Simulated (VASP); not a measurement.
# CO2 (Pa-3) in VASP: single point with LDA

Aim: the single point of CO2 with LDA.

Everything below comes from runs of VASP 6.6.1. Logs are shortened: lines on timing, memory, paths and dates and some standing lists are left out, and cuts for length are marked.

### 1 The cell of the first run

Symmetry: Pa-3, No. 205, cubic system. Conventional cell: a = 4.995 Å, b = 4.995 Å, c = 4.995 Å, α = 90.00°, β = 90.00°, γ = 90.00°. Within 1.6 Å of C (site symmetry -3) lie 2 O at 1.16 Å. O (site symmetry 3) has 1 C at 1.16 Å within 1.6 Å.

### 2 Single point, LDA

INCAR

```
PREC = Accurate
ENCUT = 1340
EDIFF = 1E-6
ISMEAR = 0
SIGMA = 0.01
LREAL = F
LASPH = T
NELM = 120
ALGO = Normal
ISIF = 2
LWAVE = F
LCHARG = F
GGA = CA
NBANDS = 44
GGA_COMPAT = F
```

KPOINTS

```
Automatic mesh
0
Gamma
  4 4 4
```

POSCAR

```
CO2
1.0
    4.9947200941      0.0000000000      0.0000000000
    0.0000000000      4.9947200941      0.0000000000
    0.0000000000      0.0000000000      4.9947200941
C O
4 8
Direct
    0.0000000000      0.0000000000      0.0000000000
    0.5000000000      0.0000000000      0.5000000000
    0.5000000000      0.5000000000      0.0000000000
    0.0000000000      0.5000000000      0.5000000000
    0.1337878411      0.1337878411      0.1337878411
    0.8662121589      0.8662121589      0.8662121589
    0.3662121589      0.8662121589      0.6337878411
    0.6337878411      0.1337878411      0.3662121589
    0.6337878411      0.3662121589      0.8662121589
    0.3662121589      0.6337878411      0.1337878411
    0.8662121589      0.6337878411      0.3662121589
    0.1337878411      0.3662121589      0.6337878411
```

Potentials or basis: VASP PAW LDA potentials, release 64 (C_h, O_h).

The run is started by

```
> cat potpaw_LDA.64/C_h/POTCAR potpaw_LDA.64/O_h/POTCAR > POTCAR
> mpirun -np 1 vasp_std > vasp.out
```

OUTCAR:

```text
PREC = Accurate
   ENCUT = 1340
   EDIFF = 1E-6
   ISMEAR = 0
   LREAL = F
   LASPH = T
   NELM = 120
   ISIF = 2
   GGA = CA

 ion  position               nearest neighbor table
   1  0.000  0.000  0.000-   5 1.16   6 1.16
   2  0.500  0.000  0.500-   7 1.16   8 1.16
   3  0.500  0.500  0.000-   9 1.16  10 1.16
   4  0.000  0.500  0.500-  11 1.16  12 1.16
   5  0.134  0.134  0.134-   1 1.16
   6  0.866  0.866  0.866-   1 1.16
   7  0.366  0.866  0.634-   2 1.16
   8  0.634  0.134  0.366-   2 1.16
   9  0.634  0.366  0.866-   3 1.16
  10  0.366  0.634  0.134-   3 1.16
  11  0.866  0.634  0.366-   4 1.16
  12  0.134  0.366  0.634-   4 1.16

  LATTYP: Found a simple cubic cell.
 ALAT       =     4.9947200941

  Lattice vectors:

 A1 = (   4.9947200941,   0.0000000000,   0.0000000000)
 A2 = (   0.0000000000,   4.9947200941,   0.0000000000)
 A3 = (   0.0000000000,   0.0000000000,   4.9947200941)

Analysis of symmetry for initial positions (statically):
=====================================================================
 Subroutine PRICEL returns:
 Original cell was already a primitive cell.

 Routine SETGRP: Setting up the symmetry group for a
 simple cubic supercell.

 Subroutine GETGRP returns: Found 24 space group operations
 (whereof  6 operations were pure point group operations)
 out of a pool of 48 trial point group operations.

The static configuration has the point symmetry S_6 .
 The point group associated with its full space group is T_h .

Analysis of symmetry for dynamics (positions and initial velocities):
=====================================================================
 Subroutine PRICEL returns:
 Original cell was already a primitive cell.

 Routine SETGRP: Setting up the symmetry group for a
 simple cubic supercell.

 Subroutine GETGRP returns: Found 24 space group operations
 (whereof  6 operations were pure point group operations)
 out of a pool of 48 trial point group operations.

The dynamic configuration has the point symmetry S_6 .
 The point group associated with its full space group is T_h .

 Subroutine INISYM returns: Found 24 space group operations
 (whereof  6 operations are pure point group operations),
 and found     1 'primitive' translations

----------------------------------------------------------------------------------------

                                     Primitive cell

  volume of cell :     124.6044

  direct lattice vectors                    reciprocal lattice vectors
     4.994720094  0.000000000  0.000000000     0.200211419  0.000000000  0.000000000
     0.000000000  4.994720094  0.000000000     0.000000000  0.200211419  0.000000000
     0.000000000  0.000000000  4.994720094     0.000000000  0.000000000  0.200211419

  length of vectors
     4.994720094  4.994720094  4.994720094     0.200211419  0.200211419  0.200211419

  position of ions in fractional coordinates (direct lattice)
     0.000000000  0.000000000  0.000000000
     0.500000000  0.000000000  0.500000000
     0.500000000  0.500000000  0.000000000
     0.000000000  0.500000000  0.500000000
     0.133787841  0.133787841  0.133787841
     0.866212159  0.866212159  0.866212159
     0.366212159  0.866212159  0.633787841
     0.633787841  0.133787841  0.366212159
     0.633787841  0.366212159  0.866212159
     0.366212159  0.633787841  0.133787841
     0.866212159  0.633787841  0.366212159
     0.133787841  0.366212159  0.633787841

  ion indices of the primitive-cell ions
   primitive index   ion index
                 1           1
                 2           2
                 3           3
                 4           4
                 5           5
                 6           6
                 7           7
                 8           8
                 9           9
                10          10
                11          11
                12          12

----------------------------------------------------------------------------------------

 KPOINTS: Automatic mesh

Automatic generation of k-mesh.
 Grid dimensions read from file:
 generate k-points for:    4    4    4

 Generating k-lattice:

  Cartesian coordinates                     Fractional coordinates (reciprocal lattice)
     0.050052855  0.000000000  0.000000000     0.250000000  0.000000000  0.000000000
     0.000000000  0.050052855  0.000000000     0.000000000  0.250000000  0.000000000
     0.000000000  0.000000000  0.050052855     0.000000000  0.000000000  0.250000000

  Length of vectors
     0.050052855  0.050052855  0.050052855

  Shift w.r.t. Gamma in fractional coordinates (k-lattice)
     0.000000000  0.000000000  0.000000000

 Subroutine IBZKPT returns following result:
 ===========================================

 Found     11 irreducible k-points:

 Following reciprocal coordinates:
            Coordinates               Weight
  0.000000  0.000000  0.000000      1.000000
  0.250000  0.000000  0.000000      6.000000
  0.500000  0.000000  0.000000      3.000000
  0.250000  0.250000  0.000000     12.000000
  0.500000  0.250000  0.000000      6.000000
 -0.250000  0.500000  0.000000      6.000000
  0.500000  0.500000  0.000000      3.000000
  0.250000  0.250000  0.250000      8.000000
  0.500000  0.250000  0.250000     12.000000
  0.500000  0.500000  0.250000      6.000000
  0.500000  0.500000  0.500000      1.000000
   k-points           NKPTS =     11   k-points in BZ     NKDIM =     11   number of bands    NBANDS=     44
   number of dos      NEDOS =    301   number of ions     NIONS =     12
   total plane-waves  NPLWV = 216000
   dimension x,y,z NGX =    60 NGY =   60 NGZ =   60
   dimension x,y,z NGXF=   120 NGYF=  120 NGZF=  120
   ions per type =               4   8
   NGX,Y,Z   is equivalent  to a cutoff of  19.97, 19.97, 19.97 a.u.
   NGXF,Y,Z  is equivalent  to a cutoff of  39.94, 39.94, 39.94 a.u.
 SYSTEM =  unknown system
   PREC   = accura    normal or accurate (medium, high low for compatibility)
   ISTART =      0    job   : 0-new  1-cont  2-samecut
   ICHARG =      2    charge: 1-file 2-atom 10-const
   ISPIN  =      1    spin polarized calculation?
   LNONCOLLINEAR =      F non collinear calculations
   LSORBIT =      F    spin-orbit coupling
   LASPH  =      T    aspherical Exc in radial PAW
   ENCUT  = 1340.0 eV  98.49 Ry    9.92 a.u.  14.91 14.91 14.91*2*pi/ulx,y,z
   NELM   =    120;   NELMIN=  2; NELMDL= -5     # of ELM steps
   EDIFF  = 0.1E-05   stopping-criterion for ELM
   LREAL  =      F    real-space projection
   EDIFFG = 0.1E-04   stopping-criterion for IOM
   NSW    =      0    number of steps for IOM
   IBRION =     -1    ionic relax: 0-MD 1-quasi-New 2-CG
   NFREE  =      0    steps in history (QN), initial steepest desc. (CG)
   ISIF   =      2    stress and relaxation
   ISYM   =      2    0-nonsym 1-usesym 2-fastsym
   POTIM  = 0.5000    time-step for ionic-motion
   TEBEG  =    0.0;   TEEND  =   0.0 temperature during run
   PSTRESS=    0.0 pullay stress
   NELECT =      64.0000    total number of electrons
   NUPDOWN=      -1.0000    fix difference up-down
   EMIN   =  10.00;   EMAX   =-10.00  energy-range for DOS
   EFERMI =   0.00;   METHOD = LEGACY
   ISMEAR =     0;   SIGMA  =   0.01  broadening in eV -4-tet -1-fermi 0-gaus
   EFERMI_NEDOS =   21; number of points for ismear=-14 and -15
   IALGO  =     38    algorithm
   IMIX   =      4    mixing-type and parameters
     AMIX     =   0.40;   BMIX     =  1.00
     AMIX_MAG =   1.60;   BMIX_MAG =  1.00
  volume/ion in A,a.u.               =      10.38        70.07
  Fermi-wavevector in a.u.,A,eV,Ry     =   1.311063  2.477550 23.386878  1.718887
  Thomas-Fermi vector in A             =   2.441551
   LORBIT       =      0    0 simple, 1 ext, 2 COOP (PROOUT), +10 PAW based schemes
   GGA     = CA    functional components
   LHFCALC =     F    Hartree Fock is set to
   AEXX    =    0.0000 exact exchange contribution
   IVDW    =     0    specifies the selected vdW correction
   LEPSILON=     F    determine dielectric tensor
   LRPA    =     F    only Hartree local field effects (RPA)
 non-spin polarized calculation
 Gauss-broadening in eV      SIGMA  =   0.01
  energy-cutoff  :     1340.00
  volume of cell :      124.60
 maximum number of plane-waves:     13949
   NGX = 29   NGY = 29   NGZ = 29

 number of electron      63.9999990 magnetization

 Free energy of the ion-electron system (eV)
  ---------------------------------------------------
  ext. energy  EPLUGINS =         0.00000000
  ---------------------------------------------------
  free energy    TOTEN  =      -100.40528827 eV

  energy without entropy =     -100.40528827  energy(sigma->0) =     -100.40528827

 E-fermi :  -0.5870     XC(G=0): -10.3381

 val. band max:       -0.6489753332   @ k =   0.0000   0.0000   0.0000
 cond. band min:       6.5622783279   @ k =   0.0000   0.0000   0.0000
 fundamental gap:      7.2112536612
 Fermi energy:        -0.5869715387

 k-point     1 :       0.0000    0.0000    0.0000
  band No.  band energies     occupation
      1     -21.7416      2.00000
      2     -21.0139      2.00000
      3     -21.0139      2.00000
      4     -21.0139      2.00000
      5     -20.3033      2.00000
      6     -20.3033      2.00000
[... 36 lines left out ...]
     43      11.1651      0.00000
     44      11.1651      0.00000

 k-point     2 :       0.2500    0.0000    0.0000
  band No.  band energies     occupation
      1     -21.6533      2.00000
      2     -21.1493      2.00000
      3     -21.0132      2.00000
      4     -21.0132      2.00000
      5     -20.2882      2.00000
      6     -20.2777      2.00000
[... 415 lines left out ...]
 k-point    11 :       0.5000    0.5000    0.5000
  band No.  band energies     occupation
      1     -21.1968      2.00000
      2     -21.1968      2.00000
      3     -21.1968      2.00000
      4     -21.1968      2.00000
      5     -20.2631      2.00000
      6     -20.2631      2.00000
[... 36 lines left out ...]
     43       9.7904      0.00000
     44       9.7904      0.00000

------------------------ aborting loop because EDIFF is reached ----------------------------------------

  FORCE on cell =-STRESS in cart. coord.  units (eV):
  Direction    XX          YY          ZZ          XY          YZ          ZX
  --------------------------------------------------------------------------------------
  -------------------------------------------------------------------------------------
  Total        4.1637168      4.1637168      4.1637168      0.0000000     -0.0000000      0.0000000
  in kB       53.5375263     53.5375263     53.5375263      0.0000000     -0.0000000      0.0000000
  external PRESSURE =      53.5375263 kB  Pullay stress =       0.0000000 kB

 VOLUME and BASIS-vectors are now :
 -----------------------------------------------------------------------------
  energy-cutoff  :     1340.00
  volume of cell :      124.60
      direct lattice vectors                 reciprocal lattice vectors
     4.994720094  0.000000000  0.000000000     0.200211419  0.000000000  0.000000000
     0.000000000  4.994720094  0.000000000     0.000000000  0.200211419  0.000000000
     0.000000000  0.000000000  4.994720094     0.000000000  0.000000000  0.200211419

 POSITION                                       TOTAL-FORCE (eV/Angst)
 -----------------------------------------------------------------------------------
      0.00000      0.00000      0.00000        -0.000000      0.000000     -0.000000
      2.49736      0.00000      2.49736        -0.000000      0.000000     -0.000000
      2.49736      2.49736      0.00000        -0.000000      0.000000     -0.000000
      0.00000      2.49736      2.49736        -0.000000      0.000000     -0.000000
      0.66823      0.66823      0.66823         0.108858      0.108858      0.108858
      4.32649      4.32649      4.32649        -0.108858     -0.108858     -0.108858
      1.82913      4.32649      3.16559        -0.108858     -0.108858      0.108858
      3.16559      0.66823      1.82913         0.108858      0.108858     -0.108858
      3.16559      1.82913      4.32649         0.108858     -0.108858     -0.108858
      1.82913      3.16559      0.66823        -0.108858      0.108858      0.108858
      4.32649      3.16559      1.82913        -0.108858      0.108858     -0.108858
      0.66823      1.82913      3.16559         0.108858     -0.108858      0.108858
 -----------------------------------------------------------------------------------
    total drift:                                0.000000      0.000000     -0.000000

  FREE ENERGIE OF THE ION-ELECTRON SYSTEM (eV)
  ---------------------------------------------------
  free  energy   TOTEN  =      -100.4052882666 eV

  energy  without entropy=     -100.4052882666  energy(sigma->0) =     -100.40528827
```

It took 4.3 min on 1 thread of AMD EPYC 7R43 (Zen 3), shared host; peak memory 0.42 GiB.

Results:

```yaml
Free_energy: -100.4053 eV
Pressure: 5.4 GPa
Largest_force: 0.189 eV/Å
Band_gap_on_the_k_mesh: 7.21 eV
```

Forces on the atoms (eV/Å):
```
C    0.000  0.000  0.000
C    0.000  0.000  0.000
C    0.000  0.000  0.000
C    0.000  0.000  0.000
O    0.109  0.109  0.109
O   -0.109 -0.109 -0.109
O   -0.109 -0.109  0.109
O    0.109  0.109 -0.109
O    0.109 -0.109 -0.109
O   -0.109  0.109  0.109
O   -0.109  0.109 -0.109
O    0.109 -0.109  0.109
```

Levels at points of the mesh, in eV from the valence-band top:
```
           k point  band 30  band 31  band 32  band 33  band 34  band 35
(0.00, 0.00, 0.00)    -0.45     0.00     0.00     7.21     7.51     7.51
(0.50, 0.00, 0.00)    -0.65    -0.12    -0.12     7.42     7.42     7.87
(0.50, 0.50, 0.00)    -0.55    -0.55    -0.55     7.43     7.43     7.43
(0.50, 0.50, 0.50)    -0.69    -0.69    -0.69     7.36     7.36     7.36
```

Caveat: the cell stands under pressure.
